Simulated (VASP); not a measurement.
# Si (Fd-3m) in VASP: notebook

Runs on Si. Level: PBEsol. Tasks: single point, relaxation of cell and atoms.

Everything below comes from runs of VASP 6.6.1. Logs are shortened: lines on timing, memory, paths and dates and some standing lists are left out, and cuts for length are marked.

## 1. The cell of the first run

It takes space group Fd-3m (No. 227, cubic). The conventional cell has a = 5.434 Å, b = 5.434 Å, c = 5.434 Å, α = 90.00°, β = 90.00°, γ = 90.00°. Si (site symmetry -43m) has 4 Si at 2.35 Å within 3.1 Å.

## 2. Single point, PBEsol

File INCAR:

```
ALGO = Normal
EDIFF = 1E-6
ENCUT = 520
GGA = PS
ISIF = 2
ISMEAR = 0
LASPH = T
LCHARG = F
LREAL = F
LWAVE = F
NBANDS = 11
NELM = 80
PREC = Accurate
SIGMA = 0.02
```

File KPOINTS:

```
k-points
0
Gamma
  12 12 12
```

File POSCAR:

```
Si
1.0
    0.0000000000      2.7169171026      2.7169171026
    2.7169171026      0.0000000000      2.7169171026
    2.7169171026      2.7169171026      0.0000000000
Si
2
Direct
    0.7500000000      0.7500000000      0.7500000000
    0.5000000000      0.5000000000      0.5000000000
```

Potentials or basis: VASP PAW PBE potentials, release 64 (Si).

Started as:

```sh
cat potpaw_PBE.64/Si/POTCAR > POTCAR
mpirun -np 1 vasp_std > vasp.out
```

OUTCAR:

```text
EDIFF = 1E-6
   ENCUT = 520
   GGA = PS
   ISIF = 2
   ISMEAR = 0
   LASPH = T
   LREAL = F
   NELM = 80
   PREC = Accurate

 ion  position               nearest neighbor table
   1  0.750  0.750  0.750-   2 2.35   2 2.35   2 2.35   2 2.35
   2  0.500  0.500  0.500-   1 2.35   1 2.35   1 2.35   1 2.35

  LATTYP: Found a face centered cubic cell.
 ALAT       =     5.4338342052

  Lattice vectors:

 A1 = (   0.0000000000,   2.7169171026,   2.7169171026)
 A2 = (   2.7169171026,   0.0000000000,   2.7169171026)
 A3 = (   2.7169171026,   2.7169171026,   0.0000000000)

Analysis of symmetry for initial positions (statically):
=====================================================================
 Subroutine PRICEL returns:
 Original cell was already a primitive cell.

 Routine SETGRP: Setting up the symmetry group for a
 face centered cubic supercell.

 Subroutine GETGRP returns: Found 48 space group operations
 (whereof 24 operations were pure point group operations)
 out of a pool of 48 trial point group operations.

The static configuration has the point symmetry T_d .
 The point group associated with its full space group is O_h .

Analysis of symmetry for dynamics (positions and initial velocities):
=====================================================================
 Subroutine PRICEL returns:
 Original cell was already a primitive cell.

 Routine SETGRP: Setting up the symmetry group for a
 face centered cubic supercell.

 Subroutine GETGRP returns: Found 48 space group operations
 (whereof 24 operations were pure point group operations)
 out of a pool of 48 trial point group operations.

The dynamic configuration has the point symmetry T_d .
 The point group associated with its full space group is O_h .

 Subroutine INISYM returns: Found 48 space group operations
 (whereof 24 operations are pure point group operations),
 and found     1 'primitive' translations

----------------------------------------------------------------------------------------

                                     Primitive cell

  volume of cell :      40.1106

  direct lattice vectors                    reciprocal lattice vectors
     0.000000000  2.716917103  2.716917103    -0.184032115  0.184032115  0.184032115
     2.716917103  0.000000000  2.716917103     0.184032115 -0.184032115  0.184032115
     2.716917103  2.716917103  0.000000000     0.184032115  0.184032115 -0.184032115

  length of vectors
[... 83 lines left out ...]
   LREAL  =      F    real-space projection
   EDIFFG = 0.1E-04   stopping-criterion for IOM
   NSW    =      0    number of steps for IOM
   IBRION =     -1    ionic relax: 0-MD 1-quasi-New 2-CG
   NFREE  =      0    steps in history (QN), initial steepest desc. (CG)
   ISIF   =      2    stress and relaxation
   ISYM   =      2    0-nonsym 1-usesym 2-fastsym
   POTIM  = 0.5000    time-step for ionic-motion
   TEBEG  =    0.0;   TEEND  =   0.0 temperature during run
   PSTRESS=    0.0 pullay stress
   NELECT =       8.0000    total number of electrons
   NUPDOWN=      -1.0000    fix difference up-down
   EMIN   =  10.00;   EMAX   =-10.00  energy-range for DOS
   EFERMI =   0.00;   METHOD = LEGACY
   ISMEAR =     0;   SIGMA  =   0.02  broadening in eV -4-tet -1-fermi 0-gaus
   EFERMI_NEDOS =   21; number of points for ismear=-14 and -15
   IALGO  =     38    algorithm
   IMIX   =      4    mixing-type and parameters
     AMIX     =   0.40;   BMIX     =  1.00
     AMIX_MAG =   1.60;   BMIX_MAG =  1.00
  volume/ion in A,a.u.               =      20.06       135.34
  Fermi-wavevector in a.u.,A,eV,Ry     =   0.956500  1.807523 12.447872  0.914893
  Thomas-Fermi vector in A             =   2.085434
   LORBIT       =      0    0 simple, 1 ext, 2 COOP (PROOUT), +10 PAW based schemes
   GGA     = PS    functional components
   LHFCALC =     F    Hartree Fock is set to
   AEXX    =    0.0000 exact exchange contribution
   IVDW    =     0    specifies the selected vdW correction
   LEPSILON=     F    determine dielectric tensor
   LRPA    =     F    only Hartree local field effects (RPA)
 non-spin polarized calculation
 Gauss-broadening in eV      SIGMA  =   0.02
  energy-cutoff  :      520.00
  volume of cell :       40.11
 maximum number of plane-waves:      1106
 NGX is ok and might be reduce to    30
   NGX = 15   NGY = 15   NGZ = 15

 number of electron       8.0000001 magnetization

 Free energy of the ion-electron system (eV)
  ---------------------------------------------------
  ext. energy  EPLUGINS =         0.00000000
  ---------------------------------------------------
  free energy    TOTEN  =       -11.49324603 eV

  energy without entropy =      -11.49324603  energy(sigma->0) =      -11.49324603

 E-fermi :   5.9318     XC(G=0):  -9.5472

 val. band max:        5.7721911979   @ k =   0.0000   0.0000   0.0000
 cond. band min:       6.2318273228   @ k =   0.4167   0.4167   0.0000
 fundamental gap:      0.4596361249
 Fermi energy:         5.9318009326

 k-point     1 :       0.0000    0.0000    0.0000
  band No.  band energies     occupation
      1      -6.2062      2.00000
      2       5.7722      2.00000
      3       5.7722      2.00000
      4       5.7722      2.00000
      5       8.2890      0.00000
      6       8.2890      0.00000
      7       8.2890      0.00000
      8       9.0766      0.00000
      9      13.4598      0.00000
     10      13.4598      0.00000
     11      13.4757      0.00000
[... 309 lines left out ...]
 k-point    24 :      -0.4167    0.1667    0.0000
  band No.  band energies     occupation
      1      -3.5874      2.00000
      2      -1.0222      2.00000
      3       2.7516      2.00000
      4       4.1713      2.00000
      5       7.8717      0.00000
      6       9.7663      0.00000
      7      10.1076      0.00000
      8      13.6594      0.00000
      9      14.2174      0.00000
     10      14.4963      0.00000
     11      16.7842      0.00000

 [... further k-points ...]
[... 5 lines left out ...]
  --------------------------------------------------------------------------------------
  -------------------------------------------------------------------------------------
  Total        0.0249481      0.0249481      0.0249481      0.0000000     -0.0000000     -0.0000000
  in kB        0.9965260      0.9965260      0.9965260      0.0000000     -0.0000000     -0.0000000
  external PRESSURE =       0.9965260 kB  Pullay stress =       0.0000000 kB

 VOLUME and BASIS-vectors are now :
 -----------------------------------------------------------------------------
  energy-cutoff  :      520.00
  volume of cell :       40.11
      direct lattice vectors                 reciprocal lattice vectors
     0.000000000  2.716917103  2.716917103    -0.184032115  0.184032115  0.184032115
     2.716917103  0.000000000  2.716917103     0.184032115 -0.184032115  0.184032115
     2.716917103  2.716917103  0.000000000     0.184032115  0.184032115 -0.184032115

 POSITION                                       TOTAL-FORCE (eV/Angst)
 -----------------------------------------------------------------------------------
      4.07538      4.07538      4.07538         0.000000      0.000000      0.000000
      2.71692      2.71692      2.71692        -0.000000     -0.000000     -0.000000
 -----------------------------------------------------------------------------------
    total drift:                                0.000000     -0.000000     -0.000000

  FREE ENERGIE OF THE ION-ELECTRON SYSTEM (eV)
  ---------------------------------------------------
  free  energy   TOTEN  =       -11.4932460339 eV

  energy  without entropy=      -11.4932460339  energy(sigma->0) =      -11.49324603
```

Run time: 14 s. Hardware: 1 thread of Intel Xeon Platinum 8559C (Emerald Rapids), shared host; peak memory 0.16 GiB.

Results:

```
Free energy            : -11.4932 eV
Pressure               : 0.1 GPa
Band gap on the k mesh : 0.46 eV, indirect (least direct gap 2.52 eV)
```

Caveat: the PAW data sets were made with another functional, which shifts forces and pressure a little. A k mesh can miss the band edges.

## 3. Relaxation of cell and atoms, PBEsol

File INCAR:

```
SYSTEM = Si
PREC = Accurate
ENCUT = 600
EDIFF = 1E-6
ISMEAR = 0
SIGMA = 0.02
LREAL = .FALSE.
LASPH = .TRUE.
NELM = 60
ALGO = Normal
ISIF = 3
LWAVE = .FALSE.
LCHARG = .FALSE.
GGA = PS
IBRION = 2
NSW = 100
EDIFFG = -0.005
```

File KPOINTS:

```
regular mesh
0
G
  12 12 12
  0 0 0
```

POSCAR is that of step 2.

Potentials or basis: VASP PAW PBE potentials, release 64 (Si).

Started as:

```sh
cat potpaw_PBE.64/Si/POTCAR > POTCAR
mpirun -np 1 vasp_std > vasp.out
```

Run time: 14 s. Hardware: 1 thread of Intel Xeon Platinum 8559C (Emerald Rapids), shared host; peak memory 0.17 GiB.

The run converged. Its results:

| Quantity | Value |
| --- | --- |
| Free energy | -11.4932 eV |
| Relaxed volume | 20.08 Å³/atom |
| Relaxed cell | a = 3.844 Å, b = 3.844 Å, c = 3.844 Å, α = 60.00°, β = 60.00°, γ = 60.00° |
| Space group after relaxing (to 0.05 Å) | Fd-3m (No. 227) |
| Energy gained by relaxing | 0.0 meV/atom |
| Ionic steps | 3 |
| Pressure after relaxing | 0.0 GPa |
| Band gap on the k mesh | 0.46 eV, indirect (least direct gap 2.52 eV) |

Final structure:
```cif
data_structure
_symmetry_space_group_name_H-M 'P 1'
_symmetry_Int_Tables_number 1
_cell_length_a 3.8437
_cell_length_b 3.8437
_cell_length_c 3.8437
_cell_angle_alpha 60.000
_cell_angle_beta 60.000
_cell_angle_gamma 60.000
_cell_volume 40.15
loop_
_atom_site_label
_atom_site_type_symbol
_atom_site_fract_x
_atom_site_fract_y
_atom_site_fract_z
_atom_site_occupancy
Si1 Si 0.75000 0.75000 0.75000 1
Si2 Si 0.50000 0.50000 0.50000 1
```

Levels at points of the mesh, in eV from the valence-band top:
```
           k point  band 1  band 2  band 3  band 4  band 5  band 6  band 7  band 8
(0.00, 0.00, 0.00)  -11.97    0.00    0.00    0.00    2.52    2.52    2.52    3.29
(0.50, 0.00, 0.00)   -9.63   -7.00   -1.20   -1.20    1.46    3.27    3.27    7.51
(0.50, 0.50, 0.00)   -7.82   -7.82   -2.87   -2.87    0.60    0.60   10.04   10.04
```

Caveat: the PAW data sets were made with another functional, which shifts forces and pressure a little. A k mesh can miss the band edges.
